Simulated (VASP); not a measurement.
# TiB2 (P6/mmm) in VASP: further runs

TiB2 is run at these levels: PBEsol; tasks: single point.

All numbers are computed with VASP 6.6.1; they aren't measurements. Logs are shortened: lines on timing, memory, paths and dates and some standing lists are left out, and cuts for length are marked.

### 1 The cell of the first run

Symmetry: P6/mmm, No. 191, hexagonal system. Conventional cell: a = 3.026 Å, b = 3.026 Å, c = 3.229 Å, α = 90.00°, β = 90.00°, γ = 120.00°. Within 3.1 Å of Ti (site symmetry 6/mmm) lie 12 B at 2.38 Å and 6 Ti at 3.03 Å. B (site symmetry -6m2) has 3 B at 1.75 Å and 6 Ti at 2.38 Å within 2.4 Å.

### 2 Single point, PBEsol

Contents of INCAR:

```
SYSTEM = TiB2
PREC = Accurate ; ENCUT = 500
EDIFF = 1E-6 ; ISMEAR = 0
SIGMA = 0.1 ; LREAL = .FALSE.
LASPH = .TRUE. ; NELM = 120
ALGO = Normal ; ISIF = 2
LWAVE = .FALSE. ; LCHARG = .FALSE.
GGA = PS ; NBANDS = 16
GGA_COMPAT = .FALSE.
```

Contents of KPOINTS:

```
Automatic mesh
0
G
  6 6 6
  0 0 0
```

Contents of POSCAR:

```
TiB2
1.0
    3.0259273100      0.0000000000      0.0000000000
   -1.5129636600      2.6205299200      0.0000000000
    0.0000000000      0.0000000000      3.2287677100
Ti B
1 2
Direct
    0.0000000000      0.0000000000      0.0000000000
    0.3333333300      0.6666666700      0.5000000000
    0.6666666700      0.3333333300      0.5000000000
```

Potentials or basis: VASP PAW PBE potentials, release 64 (Ti_sv, B).

The run is started by

```console
$ cat potpaw_PBE.64/Ti_sv/POTCAR potpaw_PBE.64/B/POTCAR > POTCAR
$ mpirun -np 1 vasp_std > vasp.out
```

OUTCAR:

```text
SYSTEM = TiB2
   PREC = Accurate
   ENCUT = 500
   EDIFF = 1E-6
   ISMEAR = 0
   LREAL = .FALSE.
   LASPH = .TRUE.
   NELM = 120
   ISIF = 2
   GGA = PS

 ion  position               nearest neighbor table
   1  0.000  0.000  0.000-   2 2.38   3 2.38   2 2.38   3 2.38   3 2.38   3 2.38   2 2.38   2 2.38
                             3 2.38   3 2.38   2 2.38   2 2.38
   2  0.333  0.667  0.500-   3 1.75   3 1.75   3 1.75   1 2.38   1 2.38   1 2.38   1 2.38   1 2.38
                             1 2.38
   3  0.667  0.333  0.500-   2 1.75   2 1.75   2 1.75   1 2.38   1 2.38   1 2.38   1 2.38   1 2.38
                             1 2.38

  LATTYP: Found a hexagonal cell.
 ALAT       =     3.0259273100
 C/A-ratio  =     1.0670341285

  Lattice vectors:

 A1 = (   3.0259273100,   0.0000000000,   0.0000000000)
 A2 = (  -1.5129636600,   2.6205299200,   0.0000000000)
 A3 = (   0.0000000000,   0.0000000000,   3.2287677100)

Analysis of symmetry for initial positions (statically):
=====================================================================
 Subroutine PRICEL returns:
 Original cell was already a primitive cell.

 Routine SETGRP: Setting up the symmetry group for a
 hexagonal supercell.

 Subroutine GETGRP returns: Found 24 space group operations
 (whereof 24 operations were pure point group operations)
 out of a pool of 24 trial point group operations.

The static configuration has the point symmetry D_6h.

Analysis of symmetry for dynamics (positions and initial velocities):
=====================================================================
 Subroutine PRICEL returns:
 Original cell was already a primitive cell.

 Routine SETGRP: Setting up the symmetry group for a
 hexagonal supercell.

 Subroutine GETGRP returns: Found 24 space group operations
 (whereof 24 operations were pure point group operations)
 out of a pool of 24 trial point group operations.

The dynamic configuration has the point symmetry D_6h.

 Subroutine INISYM returns: Found 24 space group operations
 (whereof 24 operations are pure point group operations),
 and found     1 'primitive' translations

----------------------------------------------------------------------------------------

                                     Primitive cell

  volume of cell :      25.6026

  direct lattice vectors                    reciprocal lattice vectors
     3.025927310  0.000000000  0.000000000     0.330477205  0.190801104  0.000000000
    -1.512963660  2.620529920  0.000000000     0.000000000  0.381602207  0.000000000
     0.000000000  0.000000000  3.228767710     0.000000000  0.000000000  0.309715684
[... 90 lines left out ...]
   IBRION =     -1    ionic relax: 0-MD 1-quasi-New 2-CG
   NFREE  =      0    steps in history (QN), initial steepest desc. (CG)
   ISIF   =      2    stress and relaxation
   ISYM   =      2    0-nonsym 1-usesym 2-fastsym
   POTIM  = 0.5000    time-step for ionic-motion
   TEBEG  =    0.0;   TEEND  =   0.0 temperature during run
   PSTRESS=    0.0 pullay stress
   NELECT =      18.0000    total number of electrons
   NUPDOWN=      -1.0000    fix difference up-down
   EMIN   =  10.00;   EMAX   =-10.00  energy-range for DOS
   EFERMI =   0.00;   METHOD = LEGACY
   ISMEAR =     0;   SIGMA  =   0.10  broadening in eV -4-tet -1-fermi 0-gaus
   EFERMI_NEDOS =   21; number of points for ismear=-14 and -15
   IALGO  =     38    algorithm
   IMIX   =      4    mixing-type and parameters
     AMIX     =   0.40;   BMIX     =  1.00
     AMIX_MAG =   1.60;   BMIX_MAG =  1.00
  volume/ion in A,a.u.               =       8.53        57.59
  Fermi-wavevector in a.u.,A,eV,Ry     =   1.455697  2.750868 28.831460  2.119053
  Thomas-Fermi vector in A             =   2.572701
   LORBIT       =      0    0 simple, 1 ext, 2 COOP (PROOUT), +10 PAW based schemes
   GGA     = PS    functional components
   LHFCALC =     F    Hartree Fock is set to
   AEXX    =    0.0000 exact exchange contribution
   IVDW    =     0    specifies the selected vdW correction
   LEPSILON=     F    determine dielectric tensor
   LRPA    =     F    only Hartree local field effects (RPA)
 non-spin polarized calculation
 Gauss-broadening in eV      SIGMA  =   0.10
  energy-cutoff  :      500.00
  volume of cell :       25.60
 maximum number of plane-waves:       667
 NGX is ok and might be reduce to    24

 number of electron      18.0000002 magnetization

 Free energy of the ion-electron system (eV)
  ---------------------------------------------------
  ext. energy  EPLUGINS =         0.00000000
  ---------------------------------------------------
  free energy    TOTEN  =       -25.74093129 eV

  energy without entropy =      -25.73562995  energy(sigma->0) =      -25.73828062

 E-fermi :   9.6815     XC(G=0): -12.8820

 val. band max:        9.6080279097   @ k =   0.1667   0.1667   0.1667
 cond. band min:       9.7055541238   @ k =   0.1667   0.1667   0.1667
 fundamental gap:      0.0975262140
 Fermi energy:         9.6815280960

 k-point     1 :       0.0000    0.0000    0.0000
  band No.  band energies     occupation
      1     -46.7717      2.00000
      2     -23.2509      2.00000
      3     -22.8987      2.00000
      4     -22.8987      2.00000
      5      -3.5548      2.00000
      6       7.3426      2.00000
[... 433 lines left out ...]
      3     -23.1844      2.00000
      4     -22.9499      2.00000
      5      -0.5837      2.00000
      6       3.9228      2.00000
[... 8 lines left out ...]
     15      16.8197      0.00000
     16      22.7399      0.00000

 [... further k-points ...]

------------------------ aborting loop because EDIFF is reached ----------------------------------------

  FORCE on cell =-STRESS in cart. coord.  units (eV):
  Direction    XX          YY          ZZ          XY          YZ          ZX
  --------------------------------------------------------------------------------------
  -------------------------------------------------------------------------------------
  Total       -0.3535952     -0.3535952     -1.1718420      0.0000000     -0.0000000     -0.0000000
  in kB      -22.1275093    -22.1275093    -73.3322851      0.0000000     -0.0000000     -0.0000000
  external PRESSURE =     -39.1957679 kB  Pullay stress =       0.0000000 kB

 VOLUME and BASIS-vectors are now :
 -----------------------------------------------------------------------------
  energy-cutoff  :      500.00
  volume of cell :       25.60
      direct lattice vectors                 reciprocal lattice vectors
     3.025927310  0.000000000  0.000000000     0.330477205  0.190801104  0.000000000
    -1.512963660  2.620529920  0.000000000     0.000000000  0.381602207  0.000000000
     0.000000000  0.000000000  3.228767710     0.000000000  0.000000000  0.309715684

 POSITION                                       TOTAL-FORCE (eV/Angst)
 -----------------------------------------------------------------------------------
      0.00000      0.00000      0.00000         0.000000      0.000000     -0.000000
     -0.00000      1.74702      1.61438        -0.000000      0.000000     -0.000000
      1.51296      0.87351      1.61438         0.000000     -0.000000      0.000000
 -----------------------------------------------------------------------------------
    total drift:                                0.000000     -0.000000     -0.000000

  FREE ENERGIE OF THE ION-ELECTRON SYSTEM (eV)
  ---------------------------------------------------
  free  energy   TOTEN  =       -25.7409312920 eV

  energy  without entropy=      -25.7356299544  energy(sigma->0) =      -25.73828062
```

stdout:

```text
POSCAR found type information on POSCAR TiB
 POSCAR found :  2 types and       3 ions
 scaLAPACK will be used
 -----------------------------------------------------------------------------
|                                                                             |
|                                                                             |
|     You enforced a specific xc type in the INCAR file but a different       |
|     I HOPE YOU KNOW WHAT YOU ARE DOING!                                     |
|                                                                             |
 -----------------------------------------------------------------------------

 LDA part: xc-table for (Slater+PW92), standard interpolation
 POSCAR, INCAR and KPOINTS ok, starting setup
 FFT: planning ... GRIDC
 FFT: planning ... GRID_SOFT
 FFT: planning ... GRID
 WAVECAR not read
 entering main loop
```

Wall time 21 s (1 thread of Intel Xeon 8481C, shared host); peak memory 0.14 GiB.

Results:

```yaml
Free_energy: -25.7409 eV
Pressure: -3.9 GPa
Band_gap_on_the_k_mesh: zero (bands 9 and 10 overlap by 0.40 eV)
```

Levels at points of the mesh, in eV from the Fermi level:
| k point | band 5 | band 6 | band 7 | band 8 | band 9 | band 10 | band 11 | band 12 | band 13 | band 14 |
| --- | --- | --- | --- | --- | --- | --- | --- | --- | --- | --- |
| (0.00, 0.00, 0.00) | -13.24 | -2.34 | -2.34 | -2.07 | -1.92 | 2.14 | 2.14 | 3.94 | 3.94 | 6.03 |
| (0.50, 0.00, 0.00) | -9.12 | -8.93 | -3.00 | -3.00 | -2.05 | 1.58 | 3.03 | 3.49 | 3.63 | 7.68 |
| (0.00, 0.00, 0.50) | -11.30 | -7.38 | -0.27 | -0.27 | 0.06 | 0.06 | 0.69 | 0.69 | 1.86 | 6.85 |
| (0.50, 0.00, 0.50) | -9.48 | -7.29 | -4.39 | -3.59 | -2.88 | 2.72 | 3.21 | 4.75 | 4.86 | 5.64 |

Caveat: the k points lie up to 0.40 Å⁻¹ apart; the PAW data sets were made with another functional, which shifts forces and pressure a little.

### 3 Single point, PBEsol

This run uses another cell than the first one, of 8.37 Å³/atom.

Contents of INCAR:

```
PREC = Accurate
ENCUT = 500
EDIFF = 1E-6
ISMEAR = 0
SIGMA = 0.1
LREAL = F
LASPH = T
NELM = 120
ALGO = Normal
ISIF = 2
LWAVE = F
LCHARG = F
GGA = PS
NBANDS = 16
GGA_COMPAT = F
```

Contents of KPOINTS:

```
regular mesh
0
Gamma
  15 15 14
```

Contents of POSCAR:

```
TiB2
1.0
    3.0174023143      0.0000000029      0.0000000000
   -1.5087011596      2.6131470562      0.0000000000
    0.0000000000      0.0000000000      3.1843930552
Ti B
1 2
Direct
    0.0000000000      0.0000000000      0.0000000000
    0.3333333333      0.6666666667      0.5000000000
    0.6666666667      0.3333333333      0.5000000000
```

Potentials or basis: VASP PAW PBE potentials, release 64 (Ti_sv, B).

The run is started by

```console
$ cat potpaw_PBE.64/Ti_sv/POTCAR potpaw_PBE.64/B/POTCAR > POTCAR
$ mpirun -np 1 vasp_std > vasp.out
```

Wall time 56 s (1 thread of Intel Xeon 8481C, shared host); peak memory 0.2 GiB.

The run converged. Its results:

| Property | Result |
| --- | --- |
| Free energy | -25.7926 eV |
| Pressure | 0.4 GPa |
| Band gap on the k mesh | zero (bands 9 and 10 overlap by 0.63 eV) |

Stress tensor (GPa, compression positive):
```
0.48 0.00 0.00
0.00 0.48 0.00
0.00 0.00 0.35
```

Levels at points of the mesh, in eV from the Fermi level:
```
           k point  band 6  band 7  band 8  band 9  band 10  band 11  band 12  band 13
(0.00, 0.00, 0.00)   -2.72   -2.72   -2.22   -2.19     1.94     1.94     3.83     3.83
(0.00, 0.00, 0.50)   -7.71   -0.58   -0.58   -0.27    -0.27     0.42     0.42     1.79
```

Caveat: the PAW data sets were made with another functional, which shifts forces and pressure a little.

The gap in the log of VASP goes by the Fermi energy; the results here count the filled bands.